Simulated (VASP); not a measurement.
Wanted: the native input for a VASP 6.6.1 run.

* Task: single point
* Functional: r2SCAN
* Potentials or basis: VASP PAW PBE potentials, release 64 (Ge_d, Tl_d, Sr_sv)
* Cutoff: 550 eV
* k mesh: 4 × 4 × 4
* Occupations: fermi-dirac, width 0.1 eV
* Spin: no spin polarisation
* Dipole correction: no
* Further INCAR settings: ALGO = Normal; EDIFF = 1e-06; NBANDS = 40

The system is SrTl2Ge2.

```
Ge Tl Sr
1.0
     0.00000    4.66812    0.00000
     4.66812    0.00000    0.00000
     2.33406    2.33406   -5.69091
Ge Tl Sr
2 2 1
Direct
  0.38600 0.38600 0.22800
  0.61400 0.61400 0.77200
  0.75000 0.25000 0.50000
  0.25000 0.75000 0.50000
  0.00000 0.00000 0.00000
```

The input as run:

POSCAR

```
SrTl2Ge2
1.0
    0.0000000000      4.6681210000      0.0000000000
    4.6681210000      0.0000000000      0.0000000000
    2.3340610000      2.3340610000     -5.6909120000
Ge Tl Sr
2 2 1
Direct
    0.3860000000      0.3860000000      0.2280000000
    0.6140000000      0.6140000000      0.7720000000
    0.7500000000      0.2500000000      0.5000000000
    0.2500000000      0.7500000000      0.5000000000
    0.0000000000      0.0000000000      0.0000000000
```

INCAR.step1

```
SYSTEM = SrTl2Ge2
ALGO = Normal
EDIFF = 1E-5
ENCUT = 550
GGA = PE
GGA_COMPAT = .FALSE.
ISMEAR = -1
LASPH = .TRUE.
LCHARG = .FALSE.
LREAL = .FALSE.
LWAVE = .TRUE.
NBANDS = 40
NELM = 120
PREC = Accurate
SIGMA = 0.1
```

INCAR.step2

```
SYSTEM = SrTl2Ge2
ALGO = Normal
EDIFF = 1E-6
ENCUT = 550
GGA_COMPAT = .FALSE.
ISIF = 2
ISMEAR = -1
ISTART = 1
LASPH = .TRUE.
LCHARG = .FALSE.
LMIXTAU = .TRUE.
LREAL = .FALSE.
LWAVE = .FALSE.
METAGGA = R2SCAN
NBANDS = 40
NELM = 120
PREC = Accurate
SIGMA = 0.1
```

KPOINTS

```
k-points
0
G
  4 4 4
  0 0 0
```

Potentials or basis: VASP PAW PBE potentials, release 64 (Ge_d, Tl_d, Sr_sv).

The run is started by

```sh
$ cat potpaw_PBE.64/Ge_d/POTCAR potpaw_PBE.64/Tl_d/POTCAR potpaw_PBE.64/Sr_sv/POTCAR > POTCAR
$ cp INCAR.step1 INCAR
$ mpirun -np 1 vasp_std > vasp.out
$ cp INCAR.step2 INCAR
$ mpirun -np 1 vasp_std > vasp.out
```

Results of the run:

| Item | Value |
| --- | --- |
| Pressure | 6.9 GPa |
| Largest force | 1.049 eV/Å |
| Band gap on the k mesh | zero (bands 32 and 33 overlap by 0.89 eV) |

Caveat: the k points lie up to 0.36 Å⁻¹ apart, too coarse for converged energies and pressures of a metal; the PAW data sets were made with another functional, which shifts forces and pressure a little; spin-orbit coupling is left out, which moves the levels of the heavy elements.

Wall time 4.2 min on 1 thread of Intel(R) Xeon(R) Processor (Emerald Rapids), on a shared host, peak memory 0.3 GiB.
